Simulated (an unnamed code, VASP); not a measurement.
Li2O: VASP beside the unnamed code

INCAR

```
SYSTEM = Li2O
ALGO = Normal
EDIFF = 1E-6
ENCUT = 750
GGA = CA
GGA_COMPAT = .FALSE.
ISIF = 2
ISMEAR = 0
LASPH = .TRUE.
LCHARG = .FALSE.
LREAL = .FALSE.
LWAVE = .FALSE.
NBANDS = 13
NELM = 120
PREC = Accurate
SIGMA = 0.05
```

File KPOINTS:

```
k-points
0
G
  10 10 10
  0 0 0
```

POSCAR

```
Li2O
1.0
    0.0000000000      2.2653921737      2.2653921737
    2.2653921737      0.0000000000      2.2653921737
    2.2653921737      2.2653921737      0.0000000000
Li O
2 1
Direct
    0.2552075354      0.2447924646      0.2447924646
    0.7552075354      0.7447924646      0.7447924646
   -0.0045178193      0.0045178193      0.0045178193
```

Input for the unnamed code:

```yaml
crystal:
  lattice:
    - [0.0, 2.2653921737, 2.2653921737]
    - [2.2653921737, 0.0, 2.2653921737]
    - [2.2653921737, 2.2653921737, 0.0]
  atoms:
    - { symbol: Li, position: [0.2552075354, 0.2447924646, 0.2447924646] }
    - { symbol: Li, position: [0.7552075354, 0.7447924646, 0.7447924646] }
    - { symbol: O, position: [-0.0045178193, 0.0045178193, 0.0045178193] }
basis:
  ecutwfc: 520.0
kpoints:
  mp_grid: { grid: [10, 10, 10] }
hamiltonian:
  xc: lda
  pseudopotentials: { kind: paw }
scf:
  occupations: { method: gaussian, width: 0.05 }
output:
  forces: true
  stress: true
  eigenvalues: true
```

Change from the starting cell: mode 4 frozen in at -0.023 Å, equal normal strain along x, y and z +0.0083.

Alike in both runs: task single point; functional LDA; k mesh 10 × 10 × 10; occupations gaussian, width 0.05 eV; no spin polarisation.

|  | VASP | unnamed code |
| --- | --- | --- |
| version | VASP 6.6.1 | unnamed code |
| potentials or method | VASP PAW LDA potentials, release 64 (Li_sv, O), cutoff 750 eV | scalar-relativistic, plane waves, PAW |
| valence electrons in the cell | 12 | 12 |

|  | VASP | unnamed code | unnamed code less VASP |
| --- | --- | --- | --- |
| gap on the k mesh at the Fermi level (eV) | 4.90 | 4.91 | +0.009 |
| least direct gap on the mesh (eV) | 5.69 | 5.68 | -0.007 |
| pressure (GPa) | -2.4 | -2.1 | +0.27 |
| traceless stress, the component that is largest in VASP (GPa) | -0.07 | -0.06 | +0.002 |
| rms of the force components (eV/Å) | 0.105 | 0.103 | -0.0016 |

LDA's correlation is that of Perdew and Zunger in VASP and of Perdew and Wang (1992) in the unnamed code. Atom by atom the forces differ by 0.002 eV/Å (rms over components).

Cost of the runs:

- unnamed code: 4.7 s of wall time on 1 thread of an Arm Neoverse N1, started by `dft run input.yaml --threads 1 --pin off --max-ram 2048MiB --backend cpu --events-out ev --progress --plain --runs-dir out`.

Each run was timed once on a shared host, so it is rough. A time includes anything else that the run computed. The unnamed code was a development build.
